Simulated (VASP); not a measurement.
# GaN: elastic constants with LDA

The system is GaN.

```
Ga N
1.0
     3.18000    0.00000    0.00000
    -1.59000    2.75396    0.00000
     0.00000    0.00000    5.16600
Ga N
2 2
Direct
  0.66667 0.33333 0.50000
  0.33333 0.66667 0.00000
  0.66667 0.33333 0.87500
  0.33333 0.66667 0.37500
```

| Property | Result |
| --- | --- |
| Program | VASP 6.6.1 |
| Task | elastic constants |
| Functional | LDA |
| Potentials or basis | VASP PAW LDA potentials, release 64 (Ga_d, N) |
| Cutoff | 600 eV |
| k mesh | 8 × 8 × 5 |
| Occupations | gaussian, width 0.01 eV |
| Spin | no spin polarisation |
| Dipole correction | no |
| Ions in elastic constants | relaxed |
| Further INCAR settings | ALGO = Normal; EDIFF = 1e-08; IBRION = 6; POTIM = 0.015; NSW = 1; ISIF = 3 |

The voigt bulk modulus is 186 GPa and the highest phonon frequency at Γ, LO-TO splitting left out is 693 cm⁻¹.

Phonon frequencies in cm⁻¹ (negative: imaginary):
| q point | frequencies |
| --- | --- |
| (0.000, 0.000, 0.000) | 0 0 0 139 139 334 539 539 540 547 547 693 |

Elastic tensor in Voigt notation (GPa, in the Cartesian axes of the cell as first typed):
```
345 119  87   0   0   0
119 345  87   0   0   0
 87  87 396   0   0   0
  0   0   0  95   0   0
  0   0   0   0  95   0
  0   0   0   0   0 113
```

Clamped-ion elastic tensor (GPa):
```
400  93  57   0   0   0
 93 400  57   0   0   0
 57  57 461   0   0   0
  0   0   0 110   0   0
  0   0   0   0 110   0
  0   0   0   0   0 154
```

Wall time 11 min on 1 thread of Intel(R) Xeon(R) 6975P-C (Granite Rapids) (shared host), peak memory 0.38 GiB.

On the elastic constants: the pressures along x, y and z are −4.3, −4.3 and −2.1 GPa, from the first "in kB" line of OUTCAR. VASP's IBRION = 6 tables leave the pressure out of the nine constants of the upper-left block (C11, C12, …, C33). This is a convention, and it matters only for a stressed cell: the moduli and the test of stability need the slopes of stress against strain, which include it. So each of those nine had the mean of the pressures along its two axes added, and the others, such as C44, are unchanged. For a stress that isn't hydrostatic this is approximate, and the constants may still be off by about 2.2 GPa. That makes C11 345 GPa in place of 349, and the Voigt bulk modulus 186 GPa in place of 189.

Caveat: the cell is under stress, which shifts elastic constants.
